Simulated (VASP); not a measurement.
PtS2: relaxation of cell and atoms with LDA

PtS2:

```
CELL_PARAMETERS angstrom
3.54320 0.00000 0.00000
-1.77160 3.06850 0.00000
0.00000 0.00000 5.03880
ATOMIC_POSITIONS crystal
Pt 0.00000 0.00000 0.00000
S 0.33333 0.66667 0.22700
S 0.66667 0.33333 0.77300
```

```yaml
Program: VASP 6.6.1
Task: relaxation of cell and atoms
Functional: LDA
Potentials_or_basis: VASP PAW LDA potentials, release 64 (Pt, S)
Cutoff: 600 eV
k_mesh: 10 × 10 × 6
Occupations: fermi-dirac, width 0.1 eV
Spin: no spin polarisation
Dipole_correction: no
Further_INCAR_settings: ALGO = Normal; EDIFF = 1e-06; IBRION = 2; EDIFFG = -0.002; NSW = 100; ISIF = 3
```

The relaxed volume is 16.60 Å³/atom, the relaxed cell is a = 3.563 Å, b = 3.563 Å, c = 4.529 Å, α = 90.00°, β = 90.00°, γ = 120.00° and the space group after relaxing (to 0.1 Å) is P-3m1 (No. 164). The energy gained by relaxing is 31.8 meV/atom and the ionic steps are 27. The pressure after relaxing is 0.0 GPa and the band gap on the k mesh is zero (bands 11 and 12 overlap by 0.13 eV).

Step by step:
```
step  energy change (eV)  largest force (eV/Å)  pressure (GPa)  volume (Å³)
   1              0.0000                0.8072            3.60        54.78
   2              0.0383                0.4669           -7.54        58.10
   3             -0.0253                0.2806           -1.15        56.02
   4             -0.0371                0.1834           -0.84        55.49
   5             -0.0438                0.0324           -0.36        54.69
   6             -0.0498                0.0888            0.15        54.11
   7             -0.0629                0.2640            1.94        52.36
   8             -0.0533                0.6320            6.75        48.86
   9             -0.0646                0.4265            3.73        51.05
  10             -0.0654                0.4233            3.69        51.01
  11             -0.0678                0.4136            3.58        50.89
  12             -0.0723                0.3946            3.45        50.64
  13             -0.0798                0.3575            3.16        50.15
  14             -0.0879                0.2743            2.78        49.14
  15             -0.0877                0.2356            2.73        48.77
  16             -0.0880                0.2486            2.75        48.89
  17             -0.0912                0.1975            2.02        49.16
  18             -0.0951                0.0607            0.14        49.91
  19             -0.0951                0.0524            0.01        49.96
  20             -0.0951                0.0557            0.07        49.94
  21             -0.0952                0.0518            0.03        49.93
  22             -0.0953                0.0407            0.06        49.89
  23             -0.0954                0.0179            0.05        49.82
  24             -0.0953                0.0279            0.04        49.68
  25             -0.0954                0.0040            0.04        49.77
  26             -0.0954                0.0019            0.04        49.77
  27             -0.0955                0.0014           -0.01        49.79
```

Final structure:
```xyz
3
Lattice="3.5629 0.0000 0.0000 -1.7815 3.0856 0.0000 0.0000 0.0000 4.5286" Properties=species:S:1:pos:R:3 pbc="T T T"
Pt    0.0000    0.0000    0.0000
S     0.0000    2.0571    1.1876
S     1.7815    1.0285    3.3410
```

Levels at points of the mesh, in eV from the Fermi level:
| k point | band 9 | band 10 | band 11 | band 12 | band 13 | band 14 |
| --- | --- | --- | --- | --- | --- | --- |
| (0.00, 0.00, 0.00) | -1.53 | -1.53 | 0.29 | 1.16 | 1.16 | 3.32 |
| (0.50, 0.00, 0.00) | -3.62 | -3.53 | -2.94 | 0.80 | 2.56 | 5.44 |
| (0.00, 0.00, 0.50) | -2.17 | -2.17 | -1.39 | 2.48 | 2.48 | 5.34 |
| (0.50, 0.00, 0.50) | -3.24 | -3.16 | -1.38 | 0.75 | 1.77 | 4.74 |

Wall time 5.3 min on 1 thread of Intel(R) Xeon(R) 6975P-C (Granite Rapids), on a shared host, peak memory 0.22 GiB.

Caveat: spin-orbit coupling is left out, which moves the levels of the heavy elements. LDA usually gives volumes a few per cent too small.
